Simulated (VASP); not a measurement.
Wanted: the native input for a VASP 6.6.1 run.

```yaml
Task: single point
Functional: revPBE
Potentials_or_basis: VASP PAW PBE potentials, release 64 (Fe)
Cutoff: 520 eV
k_mesh: 13 × 13 × 13
Occupations: fermi-dirac, width 0.1 eV
Spin: no spin polarisation
Dipole_correction: no
Further_INCAR_settings: ALGO = Normal; EDIFF = 1e-06; NBANDS = 15
```

The structure of Fe lies in POSCAR:

```
Fe
1.0
    0.0000000000      2.4195485438      2.4195485438
    2.4195485438      0.0000000000      2.4195485438
    2.4195485438      2.4195485438      0.0000000000
Fe
2
Direct
    0.1250000000      0.1250000000      0.1250000000
    0.8750000000      0.8750000000      0.8750000000
```

This cell differs from its parent crystal: volume scaled by 0.96.

The input as run:

INCAR

```
SYSTEM = Fe
  ALGO = Normal
  EDIFF = 1E-6
  ENCUT = 520
  GGA = RE
  ISIF = 2
  ISMEAR = -1
  LASPH = .True.
  LCHARG = .False.
  LREAL = .False.
  LWAVE = .False.
  NBANDS = 15
  NELM = 60
  PREC = Accurate
  SIGMA = 0.1
```

KPOINTS

```
k-points
0
Gamma
  13 13 13
  0 0 0
```

Potentials or basis: VASP PAW PBE potentials, release 64 (Fe).

Run with:

```sh
$ cat potpaw_PBE.64/Fe/POTCAR > POTCAR
$ mpirun -np 1 vasp_std > vasp.out
```

Results of the run:

```yaml
Pressure: 4.8 GPa
Band_gap_on_the_k_mesh: zero (band 8 reaches 4.26 eV, above the bottom of band 9 at 3.46 eV)
```

Caveat: the PAW data sets were made with another functional, which shifts forces and pressure a little; the run has no spin polarisation.

It took 18 s on 1 thread of Intel(R) Xeon(R) Platinum 8559C (Emerald Rapids), with other jobs on the host, peak memory 0.17 GiB.
